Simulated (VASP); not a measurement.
# GaN (Fm-3m) in VASP: notebook

Runs on GaN. Level: PBE. Tasks: single point.

Everything below comes from runs of VASP 6.6.1. Logs are shortened: lines on timing, memory, paths and dates and some standing lists are left out, and cuts for length are marked.

### Step 1. The cell of the first run

The structure is cubic, space group Fm-3m (No. 225). Conventional cell: a = 4.217 Å, b = 4.217 Å, c = 4.217 Å, α = 90.00°, β = 90.00°, γ = 90.00°. Ga (site symmetry m-3m) has 6 N at 2.11 Å within 2.8 Å. N (site symmetry m-3m) has 6 Ga at 2.11 Å within 2.8 Å.

### Step 2. Single point, PBE

File INCAR:

```
PREC = Accurate
ENCUT = 600
EDIFF = 1E-6
ISMEAR = 0
SIGMA = 0.01
LREAL = False
LASPH = True
NELM = 120
ALGO = Normal
ISIF = 2
LWAVE = False
LCHARG = False
GGA = PE
NBANDS = 16
GGA_COMPAT = False
```

File KPOINTS:

```
Automatic mesh
0
Gamma
  6 6 6
```

File POSCAR:

```
GaN
1.0
    0.0000000000      2.1085152350      2.1085152350
    2.1085152350      0.0000000000      2.1085152350
    2.1085152350      2.1085152350      0.0000000000
Ga N
1 1
Direct
    0.0000000000      0.0000000000      0.0000000000
    0.5000000000      0.5000000000      0.5000000000
```

Potentials or basis: VASP PAW PBE potentials, release 64 (Ga_d, N).

The run is started by

```sh
> cat potpaw_PBE.64/Ga_d/POTCAR potpaw_PBE.64/N/POTCAR > POTCAR
> mpirun -np 1 vasp_std > vasp.out
```

OUTCAR:

```text
PREC = Accurate
   ENCUT = 600
   EDIFF = 1E-6
   ISMEAR = 0
   LREAL = False
   LASPH = True
   NELM = 120
   ISIF = 2
   GGA = PE

 ion  position               nearest neighbor table
   1  0.000  0.000  0.000-   2 2.11   2 2.11   2 2.11   2 2.11   2 2.11   2 2.11
   2  0.500  0.500  0.500-   1 2.11   1 2.11   1 2.11   1 2.11   1 2.11   1 2.11

  LATTYP: Found a face centered cubic cell.
 ALAT       =     4.2170304700

  Lattice vectors:

 A1 = (   0.0000000000,   2.1085152350,   2.1085152350)
 A2 = (   2.1085152350,   0.0000000000,   2.1085152350)
 A3 = (   2.1085152350,   2.1085152350,   0.0000000000)

Analysis of symmetry for initial positions (statically):
=====================================================================
 Subroutine PRICEL returns:
 Original cell was already a primitive cell.

 Routine SETGRP: Setting up the symmetry group for a
 face centered cubic supercell.

 Subroutine GETGRP returns: Found 48 space group operations
 (whereof 48 operations were pure point group operations)
 out of a pool of 48 trial point group operations.

The static configuration has the point symmetry O_h .

Analysis of symmetry for dynamics (positions and initial velocities):
=====================================================================
 Subroutine PRICEL returns:
 Original cell was already a primitive cell.

 Routine SETGRP: Setting up the symmetry group for a
 face centered cubic supercell.

 Subroutine GETGRP returns: Found 48 space group operations
 (whereof 48 operations were pure point group operations)
 out of a pool of 48 trial point group operations.

The dynamic configuration has the point symmetry O_h .

 Subroutine INISYM returns: Found 48 space group operations
 (whereof 48 operations are pure point group operations),
 and found     1 'primitive' translations

----------------------------------------------------------------------------------------

                                     Primitive cell

  volume of cell :      18.7482

  direct lattice vectors                    reciprocal lattice vectors
     0.000000000  2.108515235  2.108515235    -0.237133691  0.237133691  0.237133691
     2.108515235  0.000000000  2.108515235     0.237133691 -0.237133691  0.237133691
     2.108515235  2.108515235  0.000000000     0.237133691  0.237133691 -0.237133691

  length of vectors
     2.981890842  2.981890842  2.981890842     0.410727601  0.410727601  0.410727601

[... 70 lines left out ...]
   NELM   =    120;   NELMIN=  2; NELMDL= -5     # of ELM steps
   EDIFF  = 0.1E-05   stopping-criterion for ELM
   LREAL  =      F    real-space projection
   EDIFFG = 0.1E-04   stopping-criterion for IOM
   NSW    =      0    number of steps for IOM
   IBRION =     -1    ionic relax: 0-MD 1-quasi-New 2-CG
   NFREE  =      0    steps in history (QN), initial steepest desc. (CG)
   ISIF   =      2    stress and relaxation
   ISYM   =      2    0-nonsym 1-usesym 2-fastsym
   POTIM  = 0.5000    time-step for ionic-motion
   TEBEG  =    0.0;   TEEND  =   0.0 temperature during run
   PSTRESS=    0.0 pullay stress
   NELECT =      18.0000    total number of electrons
   NUPDOWN=      -1.0000    fix difference up-down
   EMIN   =  10.00;   EMAX   =-10.00  energy-range for DOS
   EFERMI =   0.00;   METHOD = LEGACY
   ISMEAR =     0;   SIGMA  =   0.01  broadening in eV -4-tet -1-fermi 0-gaus
   EFERMI_NEDOS =   21; number of points for ismear=-14 and -15
   IALGO  =     38    algorithm
   IMIX   =      4    mixing-type and parameters
     AMIX     =   0.40;   BMIX     =  1.00
     AMIX_MAG =   1.60;   BMIX_MAG =  1.00
  volume/ion in A,a.u.               =       9.37        63.26
  Fermi-wavevector in a.u.,A,eV,Ry     =   1.615024  3.051952 35.488101  2.608302
  Thomas-Fermi vector in A             =   2.709838
   LORBIT       =      0    0 simple, 1 ext, 2 COOP (PROOUT), +10 PAW based schemes
   GGA     = PE    functional components
   LHFCALC =     F    Hartree Fock is set to
   AEXX    =    0.0000 exact exchange contribution
   IVDW    =     0    specifies the selected vdW correction
   LEPSILON=     F    determine dielectric tensor
   LRPA    =     F    only Hartree local field effects (RPA)
 non-spin polarized calculation
 Gauss-broadening in eV      SIGMA  =   0.01
  energy-cutoff  :      600.00
  volume of cell :       18.75
 maximum number of plane-waves:       636
   NGX = 11   NGY = 11   NGZ = 11

 number of electron      18.0000008 magnetization

 Free energy of the ion-electron system (eV)
  ---------------------------------------------------
  ext. energy  EPLUGINS =         0.00000000
  ---------------------------------------------------
  free energy    TOTEN  =       -11.17423423 eV

  energy without entropy =      -11.17423423  energy(sigma->0) =      -11.17423423

 E-fermi :   8.0853     XC(G=0): -13.1173

 val. band max:        8.0032955747   @ k =  -0.1667   0.1667   0.0000
 cond. band min:       8.6182938878   @ k =   0.5000   0.5000   0.0000
 fundamental gap:      0.6149983131
 Fermi energy:         8.0853422737

 k-point     1 :       0.0000    0.0000    0.0000
  band No.  band energies     occupation
      1      -9.3807      2.00000
      2      -6.0093      2.00000
      3      -6.0093      2.00000
      4      -6.0093      2.00000
      5      -5.9131      2.00000
      6      -5.9131      2.00000
[... 281 lines left out ...]
      3      -5.9321      2.00000
      4      -5.8780      2.00000
      5      -5.7222      2.00000
      6      -3.1603      2.00000
[... 8 lines left out ...]
     15      29.8656      0.00000
     16      35.8381      0.00000

------------------------ aborting loop because EDIFF is reached ----------------------------------------

  FORCE on cell =-STRESS in cart. coord.  units (eV):
  Direction    XX          YY          ZZ          XY          YZ          ZX
  --------------------------------------------------------------------------------------
  -------------------------------------------------------------------------------------
  Total        1.0231468      1.0231468      1.0231468      0.0000000     -0.0000000      0.0000000
  in kB       87.4356062     87.4356062     87.4356062      0.0000000     -0.0000000      0.0000000
  external PRESSURE =      87.4356062 kB  Pullay stress =       0.0000000 kB

 VOLUME and BASIS-vectors are now :
 -----------------------------------------------------------------------------
  energy-cutoff  :      600.00
  volume of cell :       18.75
      direct lattice vectors                 reciprocal lattice vectors
     0.000000000  2.108515235  2.108515235    -0.237133691  0.237133691  0.237133691
     2.108515235  0.000000000  2.108515235     0.237133691 -0.237133691  0.237133691
     2.108515235  2.108515235  0.000000000     0.237133691  0.237133691 -0.237133691

 POSITION                                       TOTAL-FORCE (eV/Angst)
 -----------------------------------------------------------------------------------
      0.00000      0.00000      0.00000        -0.000000      0.000000      0.000000
      2.10852      2.10852      2.10852         0.000000      0.000000     -0.000000
 -----------------------------------------------------------------------------------
    total drift:                                0.000000     -0.000000     -0.000000

  FREE ENERGIE OF THE ION-ELECTRON SYSTEM (eV)
  ---------------------------------------------------
  free  energy   TOTEN  =       -11.1742342252 eV

  energy  without entropy=      -11.1742342252  energy(sigma->0) =      -11.17423423
```

OSZICAR:

```text
N       E                     dE             d eps       ncg     rms          rms(c)
DAV:   1     0.881824079749E+02    0.88182E+02   -0.10169E+04   568   0.236E+03
DAV:   2    -0.725865199910E+01   -0.95441E+02   -0.88327E+02   592   0.364E+02
DAV:   3    -0.129568441433E+02   -0.56982E+01   -0.56799E+01   544   0.735E+01
DAV:   4    -0.130165003055E+02   -0.59656E-01   -0.59648E-01   680   0.811E+00
DAV:   5    -0.130171024932E+02   -0.60219E-03   -0.60218E-03   560   0.767E-01    0.737E+00
DAV:   6    -0.111967621429E+02    0.18203E+01   -0.43605E+00   728   0.405E+01    0.235E+00
DAV:   7    -0.111889103144E+02    0.78518E-02   -0.22979E-01   592   0.514E+00    0.156E+00
DAV:   8    -0.111760116630E+02    0.12899E-01   -0.31396E-02   608   0.224E+00    0.506E-01
DAV:   9    -0.111742268510E+02    0.17848E-02   -0.64974E-03   632   0.194E+00    0.108E-01
DAV:  10    -0.111742405959E+02   -0.13745E-04   -0.57425E-04   632   0.305E-01    0.196E-02
DAV:  11    -0.111742324828E+02    0.81132E-05   -0.49101E-05   672   0.811E-02    0.105E-02
DAV:  12    -0.111742342700E+02   -0.17873E-05   -0.31433E-06   584   0.309E-02    0.325E-03
DAV:  13    -0.111742342252E+02    0.44794E-07   -0.22580E-07   352   0.512E-03
   1 F= -.11174234E+02 E0= -.11174234E+02  d E =-.182356E-32
```

It took 5.3 s on 1 thread of AMD EPYC 7R13 (Zen 3), shared host; peak memory 0.11 GiB.

Results:

* Free energy: -11.1742 eV
* Pressure: 8.7 GPa
* Band gap on the k mesh: 0.61 eV, indirect (least direct gap 2.83 eV)

Levels at points of the mesh, in eV from the valence-band top:
| k point | band 6 | band 7 | band 8 | band 9 | band 10 | band 11 | band 12 | band 13 |
| --- | --- | --- | --- | --- | --- | --- | --- | --- |
| (0.00, 0.00, 0.00) | -13.92 | -0.53 | -0.53 | -0.53 | 2.30 | 14.74 | 14.74 | 14.74 |
| (0.50, 0.00, 0.00) | -13.78 | -8.30 | -0.18 | -0.18 | 4.71 | 9.12 | 9.12 | 9.49 |
| (0.50, 0.50, 0.00) | -10.99 | -7.19 | -3.08 | -3.08 | 0.62 | 7.82 | 11.98 | 14.58 |

Caveat: the k points lie up to 0.43 Å⁻¹ apart.

### Step 3. Single point, PBE

File INCAR:

```
SYSTEM = GaN
PREC = Accurate ; ENCUT = 600
EDIFF = 1E-6 ; ISMEAR = 0
SIGMA = 0.01 ; LREAL = .False.
LASPH = .True. ; NELM = 120
ALGO = Normal ; ISIF = 2
LWAVE = .False. ; LCHARG = .False.
GGA = PE ; NBANDS = 16
GGA_COMPAT = .False.
```

File KPOINTS:

```
Automatic mesh
0
Gamma
  6 6 6
  0 0 0
```

POSCAR is that of step 2.

Potentials or basis: VASP PAW PBE potentials, release 64 (Ga_d, N).

The run is started by

```sh
> cat potpaw_PBE.64/Ga_d/POTCAR potpaw_PBE.64/N/POTCAR > POTCAR
> mpirun -np 1 vasp_std > vasp.out
```

OUTCAR:

```text
SYSTEM = GaN
   PREC = Accurate
   ENCUT = 600
   EDIFF = 1E-6
   ISMEAR = 0
   LREAL = .False.
   LASPH = .True.
   NELM = 120
   ISIF = 2
   GGA = PE

 ion  position               nearest neighbor table
   1  0.000  0.000  0.000-   2 2.11   2 2.11   2 2.11   2 2.11   2 2.11   2 2.11
   2  0.500  0.500  0.500-   1 2.11   1 2.11   1 2.11   1 2.11   1 2.11   1 2.11

  LATTYP: Found a face centered cubic cell.
 ALAT       =     4.2170304700

  Lattice vectors:

 A1 = (   0.0000000000,   2.1085152350,   2.1085152350)
 A2 = (   2.1085152350,   0.0000000000,   2.1085152350)
 A3 = (   2.1085152350,   2.1085152350,   0.0000000000)

Analysis of symmetry for initial positions (statically):
=====================================================================
 Subroutine PRICEL returns:
 Original cell was already a primitive cell.

 Routine SETGRP: Setting up the symmetry group for a
 face centered cubic supercell.

 Subroutine GETGRP returns: Found 48 space group operations
 (whereof 48 operations were pure point group operations)
 out of a pool of 48 trial point group operations.

The static configuration has the point symmetry O_h .

Analysis of symmetry for dynamics (positions and initial velocities):
=====================================================================
 Subroutine PRICEL returns:
 Original cell was already a primitive cell.

 Routine SETGRP: Setting up the symmetry group for a
 face centered cubic supercell.

 Subroutine GETGRP returns: Found 48 space group operations
 (whereof 48 operations were pure point group operations)
 out of a pool of 48 trial point group operations.

The dynamic configuration has the point symmetry O_h .

 Subroutine INISYM returns: Found 48 space group operations
 (whereof 48 operations are pure point group operations),
 and found     1 'primitive' translations

----------------------------------------------------------------------------------------

                                     Primitive cell

[... 100 lines left out ...]
     AMIX     =   0.40;   BMIX     =  1.00
     AMIX_MAG =   1.60;   BMIX_MAG =  1.00
  volume/ion in A,a.u.               =       9.37        63.26
  Fermi-wavevector in a.u.,A,eV,Ry     =   1.615024  3.051952 35.488101  2.608302
  Thomas-Fermi vector in A             =   2.709838
   LORBIT       =      0    0 simple, 1 ext, 2 COOP (PROOUT), +10 PAW based schemes
   GGA     = PE    functional components
   LHFCALC =     F    Hartree Fock is set to
   AEXX    =    0.0000 exact exchange contribution
   IVDW    =     0    specifies the selected vdW correction
   LEPSILON=     F    determine dielectric tensor
   LRPA    =     F    only Hartree local field effects (RPA)
 non-spin polarized calculation
 Gauss-broadening in eV      SIGMA  =   0.01
  energy-cutoff  :      600.00
  volume of cell :       18.75
 maximum number of plane-waves:       636
   NGX = 11   NGY = 11   NGZ = 11

 number of electron      18.0000008 magnetization

 Free energy of the ion-electron system (eV)
  ---------------------------------------------------
  ext. energy  EPLUGINS =         0.00000000
  ---------------------------------------------------
  free energy    TOTEN  =       -11.17423423 eV

  energy without entropy =      -11.17423423  energy(sigma->0) =      -11.17423423

 E-fermi :   8.0853     XC(G=0): -13.1173

 val. band max:        8.0032955747   @ k =  -0.1667   0.1667   0.0000
 cond. band min:       8.6182938878   @ k =   0.5000   0.5000   0.0000
 fundamental gap:      0.6149983131
 Fermi energy:         8.0853422737

 k-point     1 :       0.0000    0.0000    0.0000
  band No.  band energies     occupation
      1      -9.3807      2.00000
      2      -6.0093      2.00000
      3      -6.0093      2.00000
      4      -6.0093      2.00000
      5      -5.9131      2.00000
      6      -5.9131      2.00000
[... 281 lines left out ...]
      3      -5.9321      2.00000
      4      -5.8780      2.00000
      5      -5.7222      2.00000
      6      -3.1603      2.00000
[... 8 lines left out ...]
     15      29.8656      0.00000
     16      35.8381      0.00000

------------------------ aborting loop because EDIFF is reached ----------------------------------------

  FORCE on cell =-STRESS in cart. coord.  units (eV):
  Direction    XX          YY          ZZ          XY          YZ          ZX
  --------------------------------------------------------------------------------------
  -------------------------------------------------------------------------------------
  Total        1.0231468      1.0231468      1.0231468      0.0000000     -0.0000000      0.0000000
  in kB       87.4356062     87.4356062     87.4356062      0.0000000     -0.0000000      0.0000000
  external PRESSURE =      87.4356062 kB  Pullay stress =       0.0000000 kB

 VOLUME and BASIS-vectors are now :
 -----------------------------------------------------------------------------
  energy-cutoff  :      600.00
  volume of cell :       18.75
      direct lattice vectors                 reciprocal lattice vectors
     0.000000000  2.108515235  2.108515235    -0.237133691  0.237133691  0.237133691
     2.108515235  0.000000000  2.108515235     0.237133691 -0.237133691  0.237133691
     2.108515235  2.108515235  0.000000000     0.237133691  0.237133691 -0.237133691

 POSITION                                       TOTAL-FORCE (eV/Angst)
 -----------------------------------------------------------------------------------
      0.00000      0.00000      0.00000        -0.000000      0.000000      0.000000
      2.10852      2.10852      2.10852         0.000000      0.000000     -0.000000
 -----------------------------------------------------------------------------------
    total drift:                                0.000000     -0.000000     -0.000000

  FREE ENERGIE OF THE ION-ELECTRON SYSTEM (eV)
  ---------------------------------------------------
  free  energy   TOTEN  =       -11.1742342252 eV

  energy  without entropy=      -11.1742342252  energy(sigma->0) =      -11.17423423
```

OSZICAR:

```text
N       E                     dE             d eps       ncg     rms          rms(c)
DAV:   1     0.881824079749E+02    0.88182E+02   -0.10169E+04   568   0.236E+03
DAV:   2    -0.725865199910E+01   -0.95441E+02   -0.88327E+02   592   0.364E+02
DAV:   3    -0.129568441433E+02   -0.56982E+01   -0.56799E+01   544   0.735E+01
DAV:   4    -0.130165003055E+02   -0.59656E-01   -0.59648E-01   680   0.811E+00
DAV:   5    -0.130171024932E+02   -0.60219E-03   -0.60218E-03   560   0.767E-01    0.737E+00
DAV:   6    -0.111967621429E+02    0.18203E+01   -0.43605E+00   728   0.405E+01    0.235E+00
DAV:   7    -0.111889103144E+02    0.78518E-02   -0.22979E-01   592   0.514E+00    0.156E+00
DAV:   8    -0.111760116630E+02    0.12899E-01   -0.31396E-02   608   0.224E+00    0.506E-01
DAV:   9    -0.111742268510E+02    0.17848E-02   -0.64974E-03   632   0.194E+00    0.108E-01
DAV:  10    -0.111742405959E+02   -0.13745E-04   -0.57425E-04   632   0.305E-01    0.196E-02
DAV:  11    -0.111742324828E+02    0.81132E-05   -0.49101E-05   672   0.811E-02    0.105E-02
DAV:  12    -0.111742342700E+02   -0.17873E-05   -0.31433E-06   584   0.309E-02    0.325E-03
DAV:  13    -0.111742342252E+02    0.44794E-07   -0.22580E-07   352   0.512E-03
   1 F= -.11174234E+02 E0= -.11174234E+02  d E =-.182356E-32
```

stdout:

```text
POSCAR found type information on POSCAR GaN
 POSCAR found :  2 types and       2 ions
 scaLAPACK will be used
 LDA part: xc-table for (Slater+PW92), standard interpolation
 POSCAR, INCAR and KPOINTS ok, starting setup
 FFT: planning ... GRIDC
 FFT: planning ... GRID_SOFT
 FFT: planning ... GRID
 WAVECAR not read
 entering main loop
```

Wall time 5.6 s (1 thread of AMD EPYC 7R13 (Zen 3), shared host); peak memory 0.11 GiB.

Results:

| Quantity | Value |
| --- | --- |
| Free energy | -11.1742 eV |
| Pressure | 8.7 GPa |
| Band gap on the k mesh | 0.61 eV, indirect (least direct gap 2.83 eV) |

Levels at points of the mesh, in eV from the valence-band top:
```tsv
k point	band 7	band 8	band 9	band 10	band 11	band 12
(0.00, 0.00, 0.00)	-0.53	-0.53	-0.53	2.30	14.74	14.74
(0.50, 0.00, 0.00)	-8.30	-0.18	-0.18	4.71	9.12	9.12
(0.50, 0.50, 0.00)	-7.19	-3.08	-3.08	0.62	7.82	11.98
```

Caveat: the k points lie up to 0.43 Å⁻¹ apart. A k mesh can miss the band edges.
